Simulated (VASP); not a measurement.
# FeS2 (Pnnm) in VASP: a series of runs

The runs below take FeS2 through single point, with r2SCAN.

Everything below comes from runs of VASP 6.6.1. Logs are shortened: lines on timing, memory, paths and dates and some standing lists are left out, and cuts for length are marked.

## 1. The cell of the first run

The structure is orthorhombic, space group Pnnm (No. 58). Conventional cell: a = 4.518 Å, b = 5.506 Å, c = 3.446 Å, α = 90.00°, β = 90.00°, γ = 90.00°. Within 3.0 Å of Fe (site symmetry 2/m) lie 6 S at 2.27 to 2.29 Å. Within 3.3 Å of S (site symmetry m) lie 10 S at 2.26 to 3.28 Å and 3 Fe at 2.27 to 2.29 Å.

## 2. Single point, r2SCAN (14.29 Å³/atom)

Input file POSCAR:

```
FeS2
1.0
    4.5177100523      0.0000000000      0.0000000000
    0.0000000000      5.5064798386      0.0000000000
    0.0000000000      0.0000000000      3.4455132111
Fe S
2 4
Direct
    0.5000000000      0.5000000000      0.5000000000
    0.0000000000      0.0000000000      0.0000000000
    0.2990463072      0.8778422783      0.5000000000
    0.7009536928      0.1221577217      0.5000000000
    0.2009536928      0.3778422783      0.0000000000
    0.7990463072      0.6221577217      0.0000000000
```

Input file INCAR.step1:

```
SYSTEM = FeS2
PREC = Accurate ; ENCUT = 660
ISMEAR = 0 ; SIGMA = 0.01
LREAL = .FALSE. ; LASPH = .TRUE.
NELM = 120 ; NBANDS = 29
GGA = PE ; ALGO = Normal
EDIFF = 1E-5 ; LWAVE = .TRUE.
LCHARG = .FALSE. ; GGA_COMPAT = .FALSE.
```

Input file INCAR.step2:

```
SYSTEM = FeS2
PREC = Accurate ; ENCUT = 660
EDIFF = 1E-6 ; ISMEAR = 0
SIGMA = 0.01 ; LREAL = .FALSE.
LASPH = .TRUE. ; NELM = 120
ALGO = Normal ; ISIF = 2
LWAVE = .FALSE. ; LCHARG = .FALSE.
METAGGA = R2SCAN ; LMIXTAU = .TRUE.
NBANDS = 29 ; ISTART = 1
GGA_COMPAT = .FALSE.
```

Input file KPOINTS:

```
Automatic mesh
0
G
  6 4 6
  0 0 0
```

Potentials or basis: VASP PAW PBE potentials, release 64 (Fe, S).

Run with:

```
$ cat potpaw_PBE.64/Fe/POTCAR potpaw_PBE.64/S/POTCAR > POTCAR
$ cp INCAR.step1 INCAR
$ mpirun -np 1 vasp_std > vasp.out
$ cp INCAR.step2 INCAR
$ mpirun -np 1 vasp_std > vasp.out
```

OUTCAR:

```text
SYSTEM = FeS2
   PREC = Accurate
   ENCUT = 660
   EDIFF = 1E-6
   ISMEAR = 0
   LREAL = .FALSE.
   LASPH = .TRUE.
   NELM = 120
   ISIF = 2
   METAGGA = R2SCAN
   ISTART = 1

 ion  position               nearest neighbor table
   1  0.500  0.500  0.500-   3 2.27   4 2.27   5 2.29   6 2.29   5 2.29   6 2.29
   2  0.000  0.000  0.000-   5 2.27   6 2.27   3 2.29   4 2.29   3 2.29   4 2.29
   3  0.299  0.878  0.500-   4 2.26   1 2.27   2 2.29   2 2.29
   4  0.701  0.122  0.500-   3 2.26   1 2.27   2 2.29   2 2.29
   5  0.201  0.378  0.000-   6 2.26   2 2.27   1 2.29   1 2.29
   6  0.799  0.622  0.000-   5 2.26   2 2.27   1 2.29   1 2.29

  LATTYP: Found a simple orthorhombic cell.
 ALAT       =     3.4455132111
 B/A-ratio  =     1.3111863968
 C/A-ratio  =     1.5981595487

  Lattice vectors:

 A1 = (   0.0000000000,   0.0000000000,   3.4455132111)
 A2 = (   4.5177100523,   0.0000000000,   0.0000000000)
 A3 = (   0.0000000000,   5.5064798386,   0.0000000000)

Analysis of symmetry for initial positions (statically):
=====================================================================
 Subroutine PRICEL returns:
 Original cell was already a primitive cell.

 Routine SETGRP: Setting up the symmetry group for a
 simple orthorhombic supercell.

 Subroutine GETGRP returns: Found  8 space group operations
 (whereof  4 operations were pure point group operations)
 out of a pool of  8 trial point group operations.

The static configuration has the point symmetry C_2h.
 The point group associated with its full space group is D_2h.

Analysis of symmetry for dynamics (positions and initial velocities):
=====================================================================
 Subroutine PRICEL returns:
 Original cell was already a primitive cell.

 Routine SETGRP: Setting up the symmetry group for a
 simple orthorhombic supercell.

 Subroutine GETGRP returns: Found  8 space group operations
 (whereof  4 operations were pure point group operations)
 out of a pool of  8 trial point group operations.

The dynamic configuration has the point symmetry C_2h.
 The point group associated with its full space group is D_2h.

 Subroutine INISYM returns: Found  8 space group operations
 (whereof  4 operations are pure point group operations),
 and found     1 'primitive' translations

----------------------------------------------------------------------------------------

                                     Primitive cell

  volume of cell :      85.7129

  direct lattice vectors                    reciprocal lattice vectors
     4.517710052  0.000000000  0.000000000     0.221351080  0.000000000  0.000000000
     0.000000000  5.506479839  0.000000000     0.000000000  0.181604224  0.000000000
     0.000000000  0.000000000  3.445513211     0.000000000  0.000000000  0.290232525

  length of vectors
     4.517710052  5.506479839  3.445513211     0.221351080  0.181604224  0.290232525

  position of ions in fractional coordinates (direct lattice)
     0.500000000  0.500000000  0.500000000
     0.000000000  0.000000000  0.000000000
     0.299046307  0.877842278  0.500000000
     0.700953693  0.122157722  0.500000000
     0.200953693  0.377842278  0.000000000
     0.799046307  0.622157722  0.000000000

  ion indices of the primitive-cell ions
   primitive index   ion index
                 1           1
                 2           2
                 3           3
                 4           4
                 5           5
                 6           6

----------------------------------------------------------------------------------------

 KPOINTS: Automatic mesh

Automatic generation of k-mesh.
 Grid dimensions read from file:
 generate k-points for:    6    4    6

 Generating k-lattice:

  Cartesian coordinates                     Fractional coordinates (reciprocal lattice)
     0.036891847  0.000000000  0.000000000     0.166666667  0.000000000  0.000000000
     0.000000000  0.045401056  0.000000000     0.000000000  0.250000000  0.000000000
     0.000000000  0.000000000  0.048372088     0.000000000  0.000000000  0.166666667

  Length of vectors
     0.036891847  0.045401056  0.048372088

  Shift w.r.t. Gamma in fractional coordinates (k-lattice)
     0.000000000  0.000000000  0.000000000

 Subroutine IBZKPT returns following result:
 ===========================================

 Found     48 irreducible k-points:

 Following reciprocal coordinates:
            Coordinates               Weight
  0.000000  0.000000  0.000000      1.000000
  0.166667  0.000000  0.000000      2.000000
  0.333333  0.000000  0.000000      2.000000
  0.500000  0.000000  0.000000      1.000000
  0.000000  0.250000  0.000000      2.000000
  0.166667  0.250000  0.000000      4.000000
[... 16 lines left out ...]
  0.333333  0.500000  0.166667      4.000000
  0.500000  0.500000  0.166667      2.000000
 [... further k-points ...]
   k-points           NKPTS =     48   k-points in BZ     NKDIM =     48   number of bands    NBANDS=     29
   number of dos      NEDOS =    301   number of ions     NIONS =      6
   total plane-waves  NPLWV =  57600
   dimension x,y,z NGX =    40 NGY =   48 NGZ =   30
   dimension x,y,z NGXF=    80 NGYF=   96 NGZF=   60
   ions per type =               2   4
   NGX,Y,Z   is equivalent  to a cutoff of  14.72, 14.49, 14.47 a.u.
   NGXF,Y,Z  is equivalent  to a cutoff of  29.44, 28.98, 28.95 a.u.
 SYSTEM =  FeS2
   PREC   = accura    normal or accurate (medium, high low for compatibility)
   ISTART =      1    job   : 0-new  1-cont  2-samecut
   ICHARG =      0    charge: 1-file 2-atom 10-const
   ISPIN  =      1    spin polarized calculation?
   LNONCOLLINEAR =      F non collinear calculations
   LSORBIT =      F    spin-orbit coupling
   LASPH  =      T    aspherical Exc in radial PAW
   ENCUT  =  660.0 eV  48.51 Ry    6.96 a.u.   9.46 11.53  7.22*2*pi/ulx,y,z
   NELM   =    120;   NELMIN=  2; NELMDL=  0     # of ELM steps
   EDIFF  = 0.1E-05   stopping-criterion for ELM
   LREAL  =      F    real-space projection
   EDIFFG = 0.1E-04   stopping-criterion for IOM
   NSW    =      0    number of steps for IOM
   IBRION =     -1    ionic relax: 0-MD 1-quasi-New 2-CG
   NFREE  =      0    steps in history (QN), initial steepest desc. (CG)
   ISIF   =      2    stress and relaxation
   ISYM   =      2    0-nonsym 1-usesym 2-fastsym
   POTIM  = 0.5000    time-step for ionic-motion
   TEBEG  =    0.0;   TEEND  =   0.0 temperature during run
   PSTRESS=    0.0 pullay stress
   NELECT =      40.0000    total number of electrons
   NUPDOWN=      -1.0000    fix difference up-down
   EMIN   =  10.00;   EMAX   =-10.00  energy-range for DOS
   EFERMI =   0.00;   METHOD = LEGACY
   ISMEAR =     0;   SIGMA  =   0.01  broadening in eV -4-tet -1-fermi 0-gaus
   EFERMI_NEDOS =   21; number of points for ismear=-14 and -15
   IALGO  =     38    algorithm
   IMIX   =      4    mixing-type and parameters
     AMIX     =   0.40;   BMIX     =  1.00
     AMIX_MAG =   1.60;   BMIX_MAG =  1.00
  volume/ion in A,a.u.               =      14.29        96.40
  Fermi-wavevector in a.u.,A,eV,Ry     =   1.269831  2.399633 21.939010  1.612472
  Thomas-Fermi vector in A             =   2.402851
   LORBIT       =      0    0 simple, 1 ext, 2 COOP (PROOUT), +10 PAW based schemes
   METAGGA = R2SCAN    functional components
   LHFCALC =     F    Hartree Fock is set to
   AEXX    =    0.0000 exact exchange contribution
   IVDW    =     0    specifies the selected vdW correction
   LEPSILON=     F    determine dielectric tensor
   LRPA    =     F    only Hartree local field effects (RPA)
 non-spin polarized calculation
 Gauss-broadening in eV      SIGMA  =   0.01
  energy-cutoff  :      660.00
  volume of cell :       85.71
 maximum number of plane-waves:      3324
 NGX is ok and might be reduce to    40

 number of electron      39.9999991 magnetization

 Free energy of the ion-electron system (eV)
  ---------------------------------------------------
  ext. energy  EPLUGINS =         0.00000000
  ---------------------------------------------------
  free energy    TOTEN  =       -63.74323808 eV

  energy without entropy =      -63.74323808  energy(sigma->0) =      -63.74323808

 E-fermi :   6.8896     XC(G=0): -12.1240

 val. band max:        6.8051278816   @ k =   0.5000   0.0000   0.0000
 cond. band min:       8.0953064549   @ k =   0.0000   0.5000   0.5000
 fundamental gap:      1.2901785733
 Fermi energy:         6.8896420593

 k-point     1 :       0.0000    0.0000    0.0000
  band No.  band energies     occupation
      1     -10.1383      2.00000
      2      -7.9523      2.00000
      3      -5.9017      2.00000
      4      -5.2592      2.00000
      5      -0.5800      2.00000
      6       0.9727      2.00000
[... 21 lines left out ...]
     28      13.2640      0.00000
     29      14.9530      0.00000

 k-point     2 :       0.1667    0.0000    0.0000
  band No.  band energies     occupation
      1      -9.9751      2.00000
      2      -7.9466      2.00000
      3      -5.9407      2.00000
      4      -5.7230      2.00000
      5       0.1163      2.00000
      6       0.2934      2.00000
[... 21 lines left out ...]
     28      13.5500      0.00000
     29      14.0705      0.00000

 k-point     3 :       0.3333    0.0000    0.0000
  band No.  band energies     occupation
      1      -9.5037      2.00000
      2      -8.1498      2.00000
      3      -6.3152      2.00000
      4      -6.0866      2.00000
      5      -0.4851      2.00000
      6      -0.1794      2.00000
[... 638 lines left out ...]
      5       0.3249      2.00000
      6       0.3249      2.00000
[... 21 lines left out ...]
     28      14.3662      0.00000
     29      14.8975      0.00000

 k-point    24 :       0.5000    0.5000    0.1667
  band No.  band energies     occupation
      1      -8.4037      2.00000
      2      -8.4037      2.00000
      3      -6.7299      2.00000
      4      -6.7299      2.00000
      5       0.6860      2.00000
      6       0.6860      2.00000
[... 21 lines left out ...]
     28      14.3222      0.00000
     29      14.8133      0.00000

 [... further k-points ...]

------------------------ aborting loop because EDIFF is reached ----------------------------------------

  FORCE on cell =-STRESS in cart. coord.  units (eV):
  Direction    XX          YY          ZZ          XY          YZ          ZX
  --------------------------------------------------------------------------------------
  -------------------------------------------------------------------------------------
  Total       -4.2924850     -4.4362670     -4.0872433     -0.0000000      0.0000000      0.0000000
  in kB      -80.2366969    -82.9243226    -76.4002431     -0.0000000      0.0000000      0.0000000
  external PRESSURE =     -79.8537542 kB  Pullay stress =       0.0000000 kB

 VOLUME and BASIS-vectors are now :
 -----------------------------------------------------------------------------
  energy-cutoff  :      660.00
  volume of cell :       85.71
      direct lattice vectors                 reciprocal lattice vectors
     4.517710052  0.000000000  0.000000000     0.221351080  0.000000000  0.000000000
     0.000000000  5.506479839  0.000000000     0.000000000  0.181604224  0.000000000
     0.000000000  0.000000000  3.445513211     0.000000000  0.000000000  0.290232525

 POSITION                                       TOTAL-FORCE (eV/Angst)
 -----------------------------------------------------------------------------------
      2.25886      2.75324      1.72276        -0.000000      0.000000      0.000000
      0.00000      0.00000      0.00000        -0.000000      0.000000      0.000000
      1.35100      4.83382      1.72276         0.041724      0.085232     -0.000000
      3.16671      0.67266      1.72276        -0.041724     -0.085232      0.000000
      0.90785      2.08058      0.00000        -0.041724      0.085232      0.000000
      3.60986      3.42590      0.00000         0.041724     -0.085232     -0.000000
 -----------------------------------------------------------------------------------
    total drift:                               -0.000000      0.000000     -0.000000

  FREE ENERGIE OF THE ION-ELECTRON SYSTEM (eV)
  ---------------------------------------------------
  free  energy   TOTEN  =       -63.7432380781 eV

  energy  without entropy=      -63.7432380781  energy(sigma->0) =      -63.74323808
```

Run time: 15 min. Hardware: 1 thread of Oxide Virtual Turin-like, shared host; peak memory 0.3 GiB.

Results:

```yaml
Free_energy: -63.7432 eV
Pressure: -8.0 GPa
Largest_force: 0.095 eV/Å
Band_gap_on_the_k_mesh: 1.29 eV (least direct gap 1.57 eV)
```

Forces in eV/Å, atoms in the order of the input:
```
Fe   0.000  0.000  0.000
Fe   0.000  0.000  0.000
S    0.042  0.085  0.000
S   -0.042 -0.085  0.000
S   -0.042  0.085  0.000
S    0.042 -0.085  0.000
```

Levels at points of the mesh, in eV from the valence-band top:
| k point | band 17 | band 18 | band 19 | band 20 | band 21 | band 22 | band 23 | band 24 |
| --- | --- | --- | --- | --- | --- | --- | --- | --- |
| (0.00, 0.00, 0.00) | -0.81 | -0.63 | -0.59 | -0.27 | 1.50 | 1.68 | 2.95 | 3.34 |
| (0.50, 0.00, 0.00) | -0.56 | -0.56 | 0.00 | 0.00 | 2.16 | 2.16 | 2.17 | 2.17 |
| (0.00, 0.50, 0.00) | -0.69 | -0.69 | -0.26 | -0.26 | 1.43 | 1.43 | 2.66 | 2.66 |
| (0.50, 0.50, 0.00) | -0.91 | -0.91 | -0.69 | -0.69 | 1.64 | 1.64 | 2.30 | 2.30 |
| (0.00, 0.00, 0.50) | -0.75 | -0.75 | -0.37 | -0.37 | 1.83 | 1.83 | 2.03 | 2.03 |
| (0.50, 0.00, 0.50) | -0.62 | -0.62 | -0.34 | -0.34 | 1.83 | 1.83 | 2.22 | 2.22 |
| (0.00, 0.50, 0.50) | -1.17 | -1.17 | -0.35 | -0.35 | 1.29 | 1.29 | 2.54 | 2.54 |
| (0.50, 0.50, 0.50) | -0.48 | -0.48 | -0.34 | -0.34 | 1.91 | 1.91 | 2.39 | 2.39 |

Caveat: the cell stands under tension; the PAW data sets were made with another functional, which shifts forces and pressure a little. A k mesh can miss the band edges.

## 3. Single point, r2SCAN

This run uses another cell than the first one, of 13.48 Å³/atom.

POSCAR, as its differences from that of step 2:

```diff
@@ -2,5 +2,5 @@
 1.0
-    4.5177100523      0.0000000000      0.0000000000
-    0.0000000000      5.5064798386      0.0000000000
-    0.0000000000      0.0000000000      3.4455132111
+    4.4308093748      0.0000000000      0.0000000000
+    0.0000000000      5.4005596217      0.0000000000
+    0.0000000000      0.0000000000      3.3792368391
 Fe S
```

Input file INCAR.step1:

```
PREC = Accurate ; ENCUT = 660
ISMEAR = 0 ; SIGMA = 0.01
LREAL = False ; LASPH = True
NELM = 120 ; NBANDS = 29
GGA = PE ; ALGO = Normal
EDIFF = 1E-5 ; LWAVE = True
LCHARG = False ; GGA_COMPAT = False
```

Input file INCAR.step2:

```
PREC = Accurate ; ENCUT = 660
EDIFF = 1E-6 ; ISMEAR = 0
SIGMA = 0.01 ; LREAL = False
LASPH = True ; NELM = 120
ALGO = Normal ; ISIF = 2
LWAVE = False ; LCHARG = True
METAGGA = R2SCAN ; LMIXTAU = True
LELF = True ; LVHAR = True
NBANDS = 29 ; ISTART = 1
GGA_COMPAT = False
```

Input file KPOINTS:

```
regular mesh
0
Gamma
  6 6 8
```

Potentials or basis: VASP PAW PBE potentials, release 64 (Fe, S).

Run with:

```
$ cat potpaw_PBE.64/Fe/POTCAR potpaw_PBE.64/S/POTCAR > POTCAR
$ cp INCAR.step1 INCAR
$ mpirun -np 1 vasp_std > vasp.out
$ cp INCAR.step2 INCAR
$ mpirun -np 1 vasp_std > vasp.out
```

Wall time 28 min (1 thread of Oxide Virtual Turin-like, shared host); peak memory 0.35 GiB.

The run converged. Its results:

| Item | Value |
| --- | --- |
| Free energy | -63.8694 eV |
| Pressure | 0.0 GPa |
| Largest force | 0.070 eV/Å |
| Band gap on the k mesh | 1.41 eV (least direct gap 1.70 eV) |

Forces on the atoms (eV/Å):
```
Fe   0.000  0.000  0.000
Fe   0.000  0.000  0.000
S    0.059  0.038  0.000
S   -0.059 -0.038  0.000
S   -0.059  0.038  0.000
S    0.059 -0.038  0.000
```

Stress tensor (GPa, compression positive):
```
-0.21  0.00  0.00
 0.00 -0.03  0.00
 0.00  0.00  0.13
```

Levels at points of the mesh, in eV from the valence-band top:
| k point | band 16 | band 17 | band 18 | band 19 | band 20 | band 21 | band 22 | band 23 | band 24 | band 25 |
| --- | --- | --- | --- | --- | --- | --- | --- | --- | --- | --- |
| (0.00, 0.00, 0.00) | -1.02 | -0.94 | -0.73 | -0.69 | -0.36 | 1.55 | 1.82 | 3.20 | 3.55 | 3.87 |
| (0.50, 0.00, 0.00) | -1.17 | -0.65 | -0.65 | -0.01 | -0.01 | 2.24 | 2.24 | 2.32 | 2.32 | 3.17 |
| (0.00, 0.50, 0.00) | -0.99 | -0.80 | -0.80 | -0.31 | -0.31 | 1.51 | 1.51 | 2.85 | 2.85 | 3.40 |
| (0.50, 0.50, 0.00) | -1.32 | -1.06 | -1.06 | -0.82 | -0.82 | 1.80 | 1.80 | 2.38 | 2.38 | 3.62 |
| (0.00, 0.00, 0.50) | -1.31 | -0.88 | -0.88 | -0.43 | -0.43 | 1.99 | 1.99 | 2.14 | 2.14 | 2.59 |
| (0.50, 0.00, 0.50) | -0.91 | -0.72 | -0.72 | -0.40 | -0.40 | 1.95 | 1.95 | 2.42 | 2.42 | 4.07 |
| (0.00, 0.50, 0.50) | -1.73 | -1.36 | -1.36 | -0.42 | -0.42 | 1.41 | 1.41 | 2.62 | 2.62 | 3.46 |
| (0.50, 0.50, 0.50) | -1.36 | -0.58 | -0.58 | -0.41 | -0.41 | 2.03 | 2.03 | 2.56 | 2.56 | 3.09 |

Caveat: the PAW data sets were made with another functional, which shifts forces and pressure a little. Spin polarisation is off, so any magnetic state and its effect on volume and gap are missing.

(Continued in part 2 of 2.)
